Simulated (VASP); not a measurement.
Set up this calculation in VASP 6.6.1, as the native input.

* Task: single point
* Functional: PBE
* Dispersion: D3(BJ)
* Potentials or basis: VASP PAW PBE potentials, release 64 (Si, Ge_d)
* Cutoff: 410 eV
* k mesh: 9 × 9 × 1
* Occupations: gaussian, width 0.1 eV
* Spin: no spin polarisation
* Dipole correction: yes
* Further INCAR settings: ALGO = Normal; EDIFF = 1e-06; NBANDS = 26; NELMDL = -8

The structure of SiGe lies in POSCAR:

```
SiGe
1.0
    3.9205605378      0.0000000000      0.0000000000
   -1.9602802689      3.3953050228      0.0000000000
    0.0000000000      0.0000000000     18.6764415326
Si Ge
2 2
Direct
    0.3333333333      0.6666666667      0.2724405909
    0.5000000000      1.0000000000      0.5341725036
    0.6666666667      0.3333333333      0.2409452567
    0.8333333333      0.6666666667      0.5026771695
```

This cell differs from its parent crystal: layers slid over each other.

The input as run:

INCAR

```
SYSTEM = SiGe
ALGO = Normal ; DIPOL = 0.5 0.5 0.388
EDIFF = 1E-6 ; ENCUT = 410
GGA = PE ; GGA_COMPAT = .FALSE.
IDIPOL = 3 ; ISIF = 2
ISMEAR = 0 ; IVDW = 12
LASPH = .TRUE. ; LCHARG = .FALSE.
LDIPOL = .TRUE. ; LREAL = .FALSE.
LWAVE = .FALSE. ; NBANDS = 26
NELM = 120 ; NELMDL = -8
PREC = Accurate ; SIGMA = 0.1
```

KPOINTS

```
k-points
0
G
  9 9 1
  0 0 0
```

Potentials or basis: VASP PAW PBE potentials, release 64 (Si, Ge_d).

Launch:

```sh
$ cat potpaw_PBE.64/Si/POTCAR potpaw_PBE.64/Ge_d/POTCAR > POTCAR
$ mpirun -np 1 vasp_std > vasp.out
```

Results of the run:

The largest force is 0.093 eV/Å and the band gap on the k mesh is 0.31 eV. The dispersion energy per atom is -0.210 eV.

Caveat: the cell differs from its parent crystal (layers slid over each other).

It took 2.7 min on 1 thread of Intel(R) Xeon(R) Platinum 8488C (Sapphire Rapids) (shared host), peak memory 0.35 GiB.
